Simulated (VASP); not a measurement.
A run of VASP 6.6.1 is set up as follows.

Contents of INCAR:

```
ALGO = Normal
EDIFF = 1E-7
ENCUT = 520
GGA = PE
ISIF = 2
ISMEAR = 0
ISPIN = 2
LASPH = True
LCHARG = False
LMAXMIX = 4
LORBIT = 11
LREAL = False
LWAVE = False
MAGMOM = 0 2.51 0 0 0 0 0 0 0 0
NBANDS = 44
NELM = 150
PREC = Accurate
SIGMA = 0.02
```

Contents of KPOINTS:

```
k-points
0
Gamma
  6 6 6
```

The input POSCAR:

```
CdCoC4N4
1.0
    6.1375268488      0.0000000000      0.0000000000
    0.0000000000      6.1375268488      0.0000000000
    0.0000000000      0.0000000000      6.1375268488
Cd Co C N
1 1 4 4
Direct
    0.0000000000      0.0000000000      0.0000000000
    0.5000000000      0.5000000000      0.5000000000
    0.2094824012      0.2094824012      0.2094824012
    0.2094824012      0.7905175988      0.7905175988
    0.7905175988      0.2094824012      0.7905175988
    0.7905175988      0.7905175988      0.2094824012
    0.3192063978      0.3192063978      0.3192063978
    0.3192063978      0.6807936022      0.6807936022
    0.6807936022      0.3192063978      0.6807936022
    0.6807936022      0.6807936022      0.3192063978
```

Potentials or basis: VASP PAW PBE potentials, release 64 (Cd, Co, C, N).

Launch:

```console
$ cat potpaw_PBE.64/Cd/POTCAR potpaw_PBE.64/Co/POTCAR potpaw_PBE.64/C/POTCAR potpaw_PBE.64/N/POTCAR > POTCAR
$ mpirun -np 1 vasp_std > vasp.out
```

(1) Estimate the pressure.

(2) What does it give for the net moment?

(3) Estimate the largest force.

Results:

(1) 0.5 GPa.

(2) 3.00 μB per cell.

(3) 0.384 eV/Å.

Caveat: a cell with one magnetic atom can't hold antiferromagnetic order, which such compounds often take.

Run time: the PBE single point behind this (10 atoms in its input) took 10 min of wall time on one MPI rank of Intel Xeon 8481C. The host was shared with other jobs.
